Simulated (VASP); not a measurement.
Write the native input for VASP 6.6.1 that does the following.

```
Task                   : single point
Functional             : PBE
Potentials or basis    : VASP PAW PBE potentials, release 64 (Ce, O)
Cutoff                 : 600 eV
k mesh                 : 8 × 8 × 8
Occupations            : gaussian, width 0.02 eV
Spin                   : no spin polarisation
Dipole correction      : no
Further INCAR settings : ALGO = Normal; EDIFF = 1e-06; NBANDS = 19
```

The structure of CeO2 lies in POSCAR:

```
CeO2
1.0
    0.0000000000      2.7320768365      2.7320768365
    2.7320768365      0.0000000000      2.7320768365
    2.7320768365      2.7320768365      0.0000000000
Ce O
1 2
Direct
    0.0000000000      0.0000000000      0.0000000000
    0.2500000000      0.2500000000      0.2500000000
    0.7500000000      0.7500000000      0.7500000000
```

One way to write it, as run:

INCAR

```
PREC = Accurate ; ENCUT = 600
EDIFF = 1E-6 ; ISMEAR = 0
SIGMA = 0.02 ; LREAL = False
LASPH = True ; NELM = 200
ALGO = Normal ; ISIF = 2
LWAVE = False ; LCHARG = False
GGA = PE ; NBANDS = 19
GGA_COMPAT = False ; LMAXMIX = 6
```

KPOINTS

```
regular mesh
0
Gamma
  8 8 8
```

Potentials or basis: VASP PAW PBE potentials, release 64 (Ce, O).

Command:

```bash
$ cat potpaw_PBE.64/Ce/POTCAR potpaw_PBE.64/O/POTCAR > POTCAR
$ mpirun -np 1 vasp_std > vasp.out
```

It gave:

The pressure is -0.1 GPa and the band gap on the k mesh is 1.87 eV (least direct gap 1.97 eV).

Caveat: spin-orbit coupling is left out, which moves the levels of the heavy elements.

It took 22 s on 1 thread of Intel Xeon 8481C, on a shared host, peak memory 0.2 GiB.
